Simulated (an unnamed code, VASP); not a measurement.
One calculation of BaTiO3, two programs

INCAR

```
SYSTEM = BaTiO3
  PREC = Accurate
  ENCUT = 520
  EDIFF = 1E-6
  ISMEAR = 0
  SIGMA = 0.05
  LREAL = .FALSE.
  LASPH = .TRUE.
  NELM = 200
  ALGO = Normal
  ISIF = 2
  LWAVE = .FALSE.
  LCHARG = .TRUE.
  ISPIN = 2
  MAGMOM = 1 0 0 1 0 0 0 0 0 0 1 1 0 0 1
  LORBIT = 11
  LMAXMIX = 4
  LDIPOL = .TRUE.
  IDIPOL = 3
  DIPOL = 0.5 0.5 0.508
  GGA = PS
  LELF = .TRUE.
  LVHAR = .TRUE.
  LVACPOTAV = .TRUE.
  NBANDS = 77
  GGA_COMPAT = .FALSE.
  NELMDL = -8
```

KPOINTS

```
Automatic mesh
0
G
  7 7 1
  0 0 0
```

File POSCAR:

```
BaTiO3
1.0
    3.9698693943      0.0000000000      0.0000000000
    0.0000000000      3.9698693943      0.0000000000
    0.0000000000      0.0000000000     24.9246734857
Ba O Ti
3 9 3
Direct
    0.5000000000      0.5000000000      0.3009066500
    0.5000000000      0.5000000000      0.4601813300
    0.5000000000      0.5000000000      0.6194560100
    0.0000000000      0.0000000000      0.3009066500
    0.5000000000      0.0000000000      0.3805439900
    0.0000000000      0.5000000000      0.3805439900
    0.0000000000      0.0000000000      0.4601813300
    0.5000000000      0.0000000000      0.5398186700
    0.0000000000      0.5000000000      0.5398186700
    0.0000000000      0.0000000000      0.6194560100
    0.5000000000      0.0000000000      0.6990933500
    0.0000000000      0.5000000000      0.6990933500
    0.0000000000      0.0000000000      0.3805439900
    0.0000000000      0.0000000000      0.5398186700
    0.0000000000      0.0000000000      0.6990933500
```

Input for the unnamed code:

```yaml
crystal:
  lattice:
    - [3.9698693943, 0.0, 0.0]
    - [0.0, 3.9698693943, 0.0]
    - [0.0, 0.0, 24.9246734857]
  atoms:
    - { symbol: Ba, position: [0.5, 0.5, 0.30090665], spin: 1.0 }
    - { symbol: O, position: [0.0, 0.0, 0.30090665], spin: 1.0 }
    - { symbol: Ti, position: [0.0, 0.0, 0.38054399] }
    - { symbol: O, position: [0.5, 0.0, 0.38054399] }
    - { symbol: O, position: [0.0, 0.5, 0.38054399] }
    - { symbol: Ba, position: [0.5, 0.5, 0.46018133] }
    - { symbol: O, position: [0.0, 0.0, 0.46018133] }
    - { symbol: Ti, position: [0.0, 0.0, 0.53981867] }
    - { symbol: O, position: [0.5, 0.0, 0.53981867] }
    - { symbol: O, position: [0.0, 0.5, 0.53981867] }
    - { symbol: Ba, position: [0.5, 0.5, 0.61945601] }
    - { symbol: O, position: [0.0, 0.0, 0.61945601] }
    - { symbol: Ti, position: [0.0, 0.0, 0.69909335], spin: 1.0 }
    - { symbol: O, position: [0.5, 0.0, 0.69909335], spin: 1.0 }
    - { symbol: O, position: [0.0, 0.5, 0.69909335], spin: 1.0 }
basis:
  ecutwfc: 420
kpoints:
  mp_grid: { grid: [7, 7, 1] }
hamiltonian:
  xc: pbesol
scf:
  occupations: { method: gaussian, width: 0.05 }
output:
  forces: true
  stress: true
  eigenvalues: true
  populations: true
  write_density: true
  write_potential: true
  elf: true
  volumetric_format: npy
magnetization:
  spin_polarized: true
efield:
  axis: 3
  dipole_correction: true
  ramp_width: 0.04
```

Alike in both runs: task single point; functional PBEsol; k mesh 7 × 7 × 1; occupations gaussian, width 0.05 eV; collinear spin.

|  | VASP | unnamed code |
| --- | --- | --- |
| version | VASP 6.6.1 | unnamed code |
| potentials or method | VASP PAW PBE potentials, release 64 (Ba_sv, O, Ti_sv) | scalar-relativistic, plane waves, PAW |
| plane-wave cutoff (eV) | 520 | 420 |
| valence electrons in the cell | 120 | 120 |

VASP gave:

| Item | Value |
| --- | --- |
| gap on the k mesh at the Fermi level (eV) | 0.95 |
| least direct gap on the mesh (eV) | 1.54 |
| rms of the force components (eV/Å) | 0.440 |
| net moment per atom (μB) | 0.00 |

Q: What did the unnamed code give for the same quantities?

A: gap on the k mesh at the Fermi level (eV): 1.00; least direct gap on the mesh (eV): 1.57; rms of the force components (eV/Å): 0.451; net moment per atom (μB): 0.00.

VASP's potentials were made for PBE, not for PBEsol. The unnamed code's warnings: seeded moment not kept, xc potential rough in thin density.

Neither program's run includes spin-orbit coupling.

How long it took:

|  | unnamed code | VASP |
| --- | --- | --- |
| wall time | 131 s | not given |
| run on | 2 threads | 1 core |
| processor | Arm Neoverse V1 | virtual AMD Turin |
| launch command | `dft run input.yaml --threads 2 --pin off --max-ram 5120MiB --backend cpu --events-out ev --progress --plain --runs-dir out` | `mpirun -np 1 vasp_std > vasp.out` |

Each run was timed once on a host shared with other jobs, which can slow it. A run may also have computed things that aren't shown. The unnamed code was a development build. These times show the scale of the cost.
